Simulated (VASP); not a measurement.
# InAsS3 (P1) in VASP: further runs

The runs below take InAsS3 through single point, with PBE.

Everything below comes from runs of VASP 6.6.1. Logs are shortened: lines on timing, memory, paths and dates and some standing lists are left out, and cuts for length are marked.

### Step 1. The cell of the first run

The typed cell holds 10 atoms: a = 5.492 Å, b = 5.670 Å, c = 10.252 Å, α = 104.51°, β = 93.76°, γ = 106.27°.

### Step 2. Single point, PBE

Contents of INCAR:

```
  PREC = Accurate
  ENCUT = 500
  EDIFF = 1E-6
  ISMEAR = 0
  SIGMA = 0.1
  LREAL = False
  LASPH = True
  NELM = 120
  ALGO = Normal
  ISIF = 2
  LWAVE = False
  LCHARG = True
  GGA = PE
  LELF = True
  LVHAR = True
  NBANDS = 47
  GGA_COMPAT = False
```

Contents of KPOINTS:

```
Automatic mesh
0
Gamma
  4 4 2
```

Contents of POSCAR:

```
InAsS3
1.0
    5.4920809422      0.0000000000      0.0000000000
   -1.5888409858      5.4429411097      0.0000000000
   -0.6730646123     -2.8718126950      9.8185212693
In As S
2 2 6
Direct
    0.0671072827      0.2624296235      0.4623089666
    0.2523153563      0.7347583306      0.8913318421
    0.3945640104      0.7915780553      0.2810189551
    0.5239406950      0.3068792296      0.7575482657
    0.4480645794      0.4755501616      0.3673294791
    0.6386357292      0.0600274647      0.8766340377
    0.8103484928      0.9484532912      0.2524410715
    0.9131533888      0.5023445971      0.6834344168
    0.2318593901      0.5144498186      0.0637195218
    0.3098024754      0.0188423276      0.5693377436
```

Potentials or basis: VASP PAW PBE potentials, release 64 (In_d, As, S).

Command:

```sh
> cat potpaw_PBE.64/In_d/POTCAR potpaw_PBE.64/As/POTCAR potpaw_PBE.64/S/POTCAR > POTCAR
> mpirun -np 1 vasp_std > vasp.out
```

OUTCAR:

```text
PREC = Accurate
   ENCUT = 500
   EDIFF = 1E-6
   ISMEAR = 0
   LREAL = False
   LASPH = True
   NELM = 120
   ISIF = 2
   GGA = PE

 ion  position               nearest neighbor table
   1  0.067  0.262  0.462-   7 2.46   5 2.50  10 2.55   8 2.66
   2  0.252  0.735  0.891-   9 2.40   6 2.43   8 2.54   4 3.26
   3  0.395  0.792  0.281-   5 2.27   7 2.27   9 2.33
   4  0.524  0.307  0.758-  10 2.20   6 2.26   8 2.38   2 3.26
   5  0.448  0.476  0.367-   3 2.27   1 2.50
   6  0.639  0.060  0.877-   4 2.26   2 2.43
   7  0.810  0.948  0.252-   3 2.27   1 2.46
   8  0.913  0.502  0.683-   4 2.38   2 2.54   1 2.66
   9  0.232  0.514  0.064-   3 2.33   2 2.40
  10  0.310  0.019  0.569-   4 2.20   1 2.55

  LATTYP: Found a triclinic cell.
 ALAT       =     6.6978272657
 B/A-ratio  =     0.8465579743
 C/A-ratio  =     1.9980388435
 COS(alpha) =     0.0017952279
 COS(beta)  =     0.5359536167
 COS(gamma) =     0.6167882662

  Lattice vectors:

 A1 = (   3.9032399564,   5.4429411097,   0.0000000000)
 A2 = (  -1.5888409858,   5.4429411097,   0.0000000000)
 A3 = (   8.7222562863,   2.5711284147,   9.8185212693)

Analysis of symmetry for initial positions (statically):
=====================================================================
 Subroutine PRICEL returns:
 Original cell was already a primitive cell.

 Routine SETGRP: Setting up the symmetry group for a
 triclinic supercell.

 Subroutine GETGRP returns: Found  1 space group operations
 (whereof  1 operations were pure point group operations)
 out of a pool of  2 trial point group operations.

The static configuration has the point symmetry C_1 .

Analysis of symmetry for dynamics (positions and initial velocities):
=====================================================================
 Subroutine PRICEL returns:
 Original cell was already a primitive cell.

 Routine SETGRP: Setting up the symmetry group for a
 triclinic supercell.

 Subroutine GETGRP returns: Found  1 space group operations
 (whereof  1 operations were pure point group operations)
 out of a pool of  2 trial point group operations.

The dynamic configuration has the point symmetry C_1 .

 Subroutine INISYM returns: Found  1 space group operations
[... 109 lines left out ...]
   LREAL  =      F    real-space projection
   EDIFFG = 0.1E-04   stopping-criterion for IOM
   NSW    =      0    number of steps for IOM
   IBRION =     -1    ionic relax: 0-MD 1-quasi-New 2-CG
   NFREE  =      0    steps in history (QN), initial steepest desc. (CG)
   ISIF   =      2    stress and relaxation
   ISYM   =      2    0-nonsym 1-usesym 2-fastsym
   POTIM  = 0.5000    time-step for ionic-motion
   TEBEG  =    0.0;   TEEND  =   0.0 temperature during run
   PSTRESS=    0.0 pullay stress
   NELECT =      72.0000    total number of electrons
   NUPDOWN=      -1.0000    fix difference up-down
   EMIN   =  10.00;   EMAX   =-10.00  energy-range for DOS
   EFERMI =   0.00;   METHOD = LEGACY
   ISMEAR =     0;   SIGMA  =   0.10  broadening in eV -4-tet -1-fermi 0-gaus
   EFERMI_NEDOS =   21; number of points for ismear=-14 and -15
   IALGO  =     38    algorithm
   IMIX   =      4    mixing-type and parameters
     AMIX     =   0.40;   BMIX     =  1.00
     AMIX_MAG =   1.60;   BMIX_MAG =  1.00
  volume/ion in A,a.u.               =      29.35       198.07
  Fermi-wavevector in a.u.,A,eV,Ry     =   1.024818  1.936625 14.289547  1.050252
  Thomas-Fermi vector in A             =   2.158625
   LORBIT       =      0    0 simple, 1 ext, 2 COOP (PROOUT), +10 PAW based schemes
   GGA     = PE    functional components
   LHFCALC =     F    Hartree Fock is set to
   AEXX    =    0.0000 exact exchange contribution
   IVDW    =     0    specifies the selected vdW correction
   LEPSILON=     F    determine dielectric tensor
   LRPA    =     F    only Hartree local field effects (RPA)
 non-spin polarized calculation
 Gauss-broadening in eV      SIGMA  =   0.10
  energy-cutoff  :      500.00
  volume of cell :      293.51
 maximum number of plane-waves:      7470
   NGX = 21   NGY = 21   NGZ = 37

 number of electron      72.0000003 magnetization

 Free energy of the ion-electron system (eV)
  ---------------------------------------------------
  ext. energy  EPLUGINS =         0.00000000
  ---------------------------------------------------
  free energy    TOTEN  =       -40.95077408 eV

  energy without entropy =      -40.95077408  energy(sigma->0) =      -40.95077408

 E-fermi :   2.4965     XC(G=0):  -8.0772

 val. band max:        2.0753794733   @ k =   0.5000   0.0000   0.0000
 cond. band min:       2.9181858087   @ k =   0.0000   0.0000   0.0000
 fundamental gap:      0.8428063354
 Fermi energy:         2.4964996260

 k-point     1 :       0.0000    0.0000    0.0000
  band No.  band energies     occupation
      1     -12.7975      2.00000
      2     -12.7305      2.00000
      3     -12.6497      2.00000
      4     -12.5219      2.00000
      5     -12.4886      2.00000
      6     -12.3210      2.00000
[... 989 lines left out ...]
     46       7.6047      0.00000
     47       7.6543      0.00000

------------------------ aborting loop because EDIFF is reached ----------------------------------------

  FORCE on cell =-STRESS in cart. coord.  units (eV):
  Direction    XX          YY          ZZ          XY          YZ          ZX
  --------------------------------------------------------------------------------------
  -------------------------------------------------------------------------------------
  Total        0.4124847      0.9935899     -0.2599012     -1.0008966      0.5506410     -0.0247849
  in kB        2.2516548      5.4237681     -1.4187379     -5.4636536      3.0058165     -0.1352948
  external PRESSURE =       2.0855617 kB  Pullay stress =       0.0000000 kB

 VOLUME and BASIS-vectors are now :
 -----------------------------------------------------------------------------
  energy-cutoff  :      500.00
  volume of cell :      293.51
      direct lattice vectors                 reciprocal lattice vectors
     5.492080942  0.000000000  0.000000000     0.182080346  0.053150808  0.028027744
    -1.588840986  5.442941110  0.000000000     0.000000000  0.183724200  0.053737368
    -0.673064612 -2.871812695  9.818521269     0.000000000  0.000000000  0.101848331

 POSITION                                       TOTAL-FORCE (eV/Angst)
 -----------------------------------------------------------------------------------
     -0.35956      0.10072      4.53919         0.009316      0.022838     -0.045804
     -0.38160      1.43951      8.75156         0.180520     -0.133142     -0.153408
      0.72014      3.50148      2.75919         0.022696      0.035433      0.020249
      1.88006     -0.50521      7.43800        -0.023526      0.077105      0.060767
      1.45800      1.53349      3.60663        -0.006608     -0.056295      0.077515
      2.82203     -2.19080      8.60725         0.119571      0.039126      0.111309
      2.77365      4.43741      2.47860        -0.107948     -0.004684     -0.013488
      3.75697      0.77154      6.71032        -0.054278      0.173563     -0.054534
      0.41312      2.61713      0.62563        -0.066638     -0.059426     -0.059074
      1.28832     -1.53247      5.59005        -0.073105     -0.094517      0.056467
 -----------------------------------------------------------------------------------
    total drift:                                0.000915     -0.000565     -0.000310

  FREE ENERGIE OF THE ION-ELECTRON SYSTEM (eV)
  ---------------------------------------------------
  free  energy   TOTEN  =       -40.9507740804 eV

  energy  without entropy=      -40.9507740803  energy(sigma->0) =      -40.95077408
```

stdout:

```text
POSCAR found type information on POSCAR InAsS
 POSCAR found :  3 types and      10 ions
 scaLAPACK will be used
 LDA part: xc-table for (Slater+PW92), standard interpolation
 POSCAR, INCAR and KPOINTS ok, starting setup
 FFT: planning ... GRIDC
 FFT: planning ... GRID_SOFT
 FFT: planning ... GRID
 WAVECAR not read
 entering main loop
```

Wall time 7 min (1 thread of Oxide Virtual Turin-like, shared host); peak memory 0.45 GiB.

What came out:

* Free energy: -40.9508 eV
* Pressure: 0.2 GPa
* Largest force: 0.272 eV/Å
* Band gap on the k mesh: 0.84 eV (least direct gap 1.11 eV)

Forces on the atoms (eV/Å):
```
In   0.009  0.023 -0.046
In   0.181 -0.133 -0.153
As   0.023  0.035  0.020
As  -0.024  0.077  0.061
S   -0.007 -0.056  0.078
S    0.120  0.039  0.111
S   -0.108 -0.005 -0.013
S   -0.054  0.174 -0.055
S   -0.067 -0.059 -0.059
S   -0.073 -0.095  0.056
```

Caveat: spin-orbit coupling is left out, which moves the levels of the heavy elements. A k mesh can miss the band edges.

### Step 3. Single point, PBE

This run uses another cell than the first one, of 31.07 Å³/atom.

Contents of INCAR:

```
PREC = Accurate
ENCUT = 500
EDIFF = 1E-6
ISMEAR = 0
SIGMA = 0.1
LREAL = False
LASPH = True
NELM = 120
ALGO = Normal
ISIF = 2
LWAVE = False
LCHARG = True
GGA = PE
LELF = True
LVHAR = True
NBANDS = 47
GGA_COMPAT = False
```

Contents of KPOINTS:

```
regular mesh
0
Gamma
  4 4 2
```

Contents of POSCAR:

```
InAsS3
1.0
    5.6719073704     -0.4755924547     -0.0807987469
   -2.1122013210      6.0382341530      0.2715399276
   -0.5908638155     -2.6073582902      9.2456245949
In As S
2 2 6
Direct
    0.0768928411      0.2547935218      0.4577765947
    0.2792734549      0.6877435843      0.8674502414
    0.3854402994      0.7762213968      0.2800419958
    0.5250669111      0.2879019452      0.7614945508
    0.4839549958      0.5503961313      0.4063284203
    0.6331350953      0.0757331642      0.8928350601
    0.7945917305      0.9879578757      0.2371619483
    0.9180032966      0.4792858099      0.6609605208
    0.2398163808      0.4962553268      0.0625768313
    0.2536163946      0.0190241438      0.5784781366
```

Potentials or basis: VASP PAW PBE potentials, release 64 (In_d, As, S).

Command:

```sh
> cat potpaw_PBE.64/In_d/POTCAR potpaw_PBE.64/As/POTCAR potpaw_PBE.64/S/POTCAR > POTCAR
> mpirun -np 1 vasp_std > vasp.out
```

Run time: 8.9 min. Hardware: 1 thread of Oxide Virtual Turin-like, shared host; peak memory 0.45 GiB.

The run converged. Its results:

```yaml
Free_energy: -41.2255 eV
Pressure: 0.1 GPa
Largest_force: 0.062 eV/Å
Band_gap_on_the_k_mesh: 1.36 eV (least direct gap 1.57 eV)
```

Forces in eV/Å, atoms in the order of the input:
```
In   0.008 -0.017 -0.013
In   0.022 -0.010  0.010
As  -0.036  0.002  0.012
As  -0.048  0.036 -0.016
S    0.011 -0.006  0.005
S    0.008 -0.028  0.019
S    0.029  0.021  0.010
S   -0.001 -0.001 -0.016
S    0.003  0.010 -0.011
S    0.003 -0.007  0.000
```

Stress tensor (GPa, compression positive):
```
 0.06 -0.11 -0.01
-0.11  0.12  0.00
-0.01  0.00 -0.01
```

Levels at points of the mesh, in eV from the valence-band top:
| k point | band 33 | band 34 | band 35 | band 36 | band 37 | band 38 | band 39 | band 40 |
| --- | --- | --- | --- | --- | --- | --- | --- | --- |
| (0.00, 0.00, 0.00) | -0.94 | -0.68 | -0.32 | -0.27 | 1.54 | 1.96 | 2.56 | 3.13 |
| (0.50, 0.00, 0.00) | -1.06 | -0.72 | -0.64 | 0.00 | 1.81 | 2.27 | 2.44 | 3.10 |
| (0.00, 0.50, 0.00) | -0.75 | -0.65 | -0.56 | -0.44 | 1.41 | 1.92 | 2.63 | 2.74 |
| (0.50, 0.50, 0.00) | -0.78 | -0.44 | -0.42 | -0.29 | 1.36 | 2.20 | 2.82 | 3.04 |
| (0.00, 0.00, 0.50) | -1.03 | -0.68 | -0.46 | -0.39 | 1.71 | 2.20 | 2.63 | 2.83 |
| (0.50, 0.00, 0.50) | -0.82 | -0.79 | -0.58 | -0.07 | 1.78 | 2.09 | 2.35 | 3.06 |
| (0.00, 0.50, 0.50) | -0.97 | -0.67 | -0.59 | -0.22 | 1.55 | 2.19 | 2.46 | 2.75 |
| (0.50, 0.50, 0.50) | -0.82 | -0.52 | -0.40 | -0.14 | 1.43 | 1.93 | 2.64 | 3.08 |

Caveat: spin-orbit coupling is left out, which moves the levels of the heavy elements. A k mesh can miss the band edges.
